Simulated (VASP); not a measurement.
Set up this calculation in VASP 6.6.1, as the native input.

```yaml
Task: single point
Functional: PBE-based global hybrid with 10 % exact exchange
Potentials_or_basis: VASP PAW PBE potentials, release 64 (In_d, O)
Cutoff: 520 eV
k_mesh: 5 × 5 × 1
Occupations: fermi-dirac, width 0.05 eV
Spin: no spin polarisation
Dipole_correction: no
Grid_for_exact_exchange_PRECFOCK: Normal
Share_of_exact_exchange: 0.1
Further_INCAR_settings: ALGO = Normal; EDIFF = 1e-06; NBANDS = 27
```

InO, a slab with vacuum:

```
CELL_PARAMETERS angstrom
3.45361 0.00000 0.00000
-1.72681 2.99092 0.00000
0.00000 0.00000 15.87710
ATOMIC_POSITIONS crystal
In 0.66667 0.33333 0.40998
In 0.66667 0.33333 0.59002
O 0.00000 0.00000 0.36013
O 0.00000 0.00000 0.63987
```

One way to write it, as run:

POSCAR

```
InO
1.0
    3.4536138013      0.0000000000      0.0000000000
   -1.7268069007      2.9909172868      0.0000000000
    0.0000000000      0.0000000000     15.8771000000
In O
2 2
Direct
    0.6666666667      0.3333333333      0.4099790000
    0.6666666667      0.3333333333      0.5900210000
    0.0000000000      0.0000000000      0.3601330000
    0.0000000000      0.0000000000      0.6398670000
```

INCAR.step1

```
  ALGO = Normal
  EDIFF = 1E-5
  ENCUT = 520
  GGA = PE
  GGA_COMPAT = F
  ISIF = 2
  ISMEAR = -1
  LASPH = T
  LREAL = F
  LWAVE = T
  NBANDS = 27
  NELM = 120
  PREC = Accurate
  SIGMA = 0.05
```

INCAR.step2

```
  AEXX = 0.1
  ALGO = Normal
  EDIFF = 1E-6
  ENCUT = 520
  GGA = PE
  GGA_COMPAT = F
  ISIF = 2
  ISMEAR = -1
  ISTART = 1
  LASPH = T
  LCHARG = T
  LELF = T
  LHFCALC = T
  LREAL = F
  LVHAR = T
  LWAVE = F
  NBANDS = 27
  NELM = 120
  PREC = Accurate
  PRECFOCK = Normal
  SIGMA = 0.05
```

KPOINTS

```
k-points
0
Gamma
  5 5 1
```

Potentials or basis: VASP PAW PBE potentials, release 64 (In_d, O).

Command:

```console
$ cat potpaw_PBE.64/In_d/POTCAR potpaw_PBE.64/O/POTCAR > POTCAR
$ cp INCAR.step1 INCAR
$ mpirun -np 1 vasp_std > vasp.out
$ cp INCAR.step2 INCAR
$ mpirun -np 1 vasp_std > vasp.out
```

It gave:

- Largest force: 0.229 eV/Å
- Band gap on the k mesh: 1.02 eV (least direct gap 1.76 eV)

Caveat: the k points lie up to 0.42 Å⁻¹ apart; there is no dipole correction, which matters where the two faces differ; the PAW data sets were made with another functional, which shifts forces and pressure a little; spin-orbit coupling is left out, which moves the levels of the heavy elements.

Run time: 14 min on 1 thread of Oxide Virtual Turin-like Processor, on a shared host, peak memory 0.3 GiB.
